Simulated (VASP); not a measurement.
Runs of VASP 6.6.1 on GaN. The structure is that of space group Cm (No. 8), or close to it. The cells are those of the table. 

```tsv
cell	gap on the mesh (eV)	pressure (GPa)	largest force (eV/Å)
a = 3.187, b = 3.187, c = 15.855 Å, angles 81.3, 81.3, 60.0°, 12 atoms	1.16	4.3	0.68
a = 3.187, b = 3.187, c = 16.276 Å, angles 75.8, 75.8, 60.0°, 12 atoms	1.47	4.2	1.39
a = 3.187, b = 3.187, c = 16.412 Å, angles 74.5, 74.5, 60.0°, 12 atoms	(a)	4.8	0.76
a = 3.187, b = 3.187, c = 15.640 Å, angles 87.1, 87.1, 60.0°, 12 atoms	1.27	4.7	1.42
a = 3.187, b = 3.187, c = 15.941 Å, angles 79.9, 79.9, 60.0°, 12 atoms	(b)	3.7	0.82
```

Alike in all rows: task single point; level PBE; potentials or basis VASP PAW PBE potentials, release 64 (Ga_d, N); no spin polarisation; k mesh 10 × 10 × 2; cutoff (eV) 520; smearing gaussian 0.05 eV.

Estimate the missing entries.

(a) 1.62; (b) 1.30.

Caveats: the cell stands under pressure; forces of over 1 eV/Å act on the atoms, so gaps and moduli don't describe the material at rest (at least some runs).

A k mesh can miss the band edges, and the runs leave out spin-orbit coupling on Ga.

Timing: 5 timed runs behind this (PBE single point; inputs of 12 atoms) took 7.4 to 25 min of wall time each (median 16 min), on one MPI rank of various AMD EPYC and Intel Xeon processors. Launch command: `mpirun -np 1 vasp_std > vasp.out`. The hosts were shared, so the times are rough.
